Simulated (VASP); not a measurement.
Write the native input for VASP 6.6.1 that does the following.

| Quantity | Value |
| --- | --- |
| Task | single point |
| Functional | PBEsol |
| Potentials or basis | VASP PAW PBE potentials, release 64 (P, Bi_d, B) |
| Cutoff | 420 eV |
| k mesh | 4 × 4 × 4 |
| Occupations | fermi-dirac, width 0.112 eV |
| Spin | no spin polarisation |
| Dipole correction | no |
| Further INCAR settings | ALGO = Normal; EDIFF = 1e-06; NBANDS = 21 |

The structure of BiB2P lies in POSCAR:

```
BiB2P
1.0
    1.7723194775      1.0232491274      5.8445653395
   -1.7723194775      1.0232491274      5.8445653395
    0.0000000000     -2.0464982548      5.8445653395
P Bi B
1 1 2
Direct
   -0.1008697339      0.0529851458      0.0482854734
    0.5209641509      0.4870086475      0.4915607839
    0.5187202971      0.7295964990      0.6762102382
    0.1062444891      0.1109642928      0.0898147341
```

These files were run (other wordings do the same):

INCAR

```
  PREC = Accurate
  ENCUT = 420
  EDIFF = 1E-6
  ISMEAR = -1
  SIGMA = 0.112
  LREAL = False
  LASPH = True
  NELM = 120
  ALGO = Normal
  ISIF = 2
  LWAVE = False
  LCHARG = False
  GGA = PS
  NBANDS = 21
  GGA_COMPAT = False
```

KPOINTS

```
Automatic mesh
0
Gamma
  4 4 4
```

Potentials or basis: VASP PAW PBE potentials, release 64 (P, Bi_d, B).

Run with:

```sh
$ cat potpaw_PBE.64/P/POTCAR potpaw_PBE.64/Bi_d/POTCAR potpaw_PBE.64/B/POTCAR > POTCAR
$ mpirun -np 1 vasp_std > vasp.out
```

It gave:

```json
{
  "Pressure": "-1.5 GPa",
  "Largest force": "2.148 eV/Å",
  "Band gap on the k mesh": "zero (bands 13 and 14 overlap by 1.02 eV)"
}
```

Caveat: the k points lie up to 0.52 Å⁻¹ apart, too coarse for converged energies and pressures of a metal; the atoms stand as in a frame of molecular dynamics; the PAW data sets were made with another functional, which shifts forces and pressure a little; spin-orbit coupling is left out, which moves the levels of the heavy elements.

It took 110 s on 1 thread of Intel(R) Xeon(R) Processor (Emerald Rapids), on a shared host, peak memory 0.27 GiB.
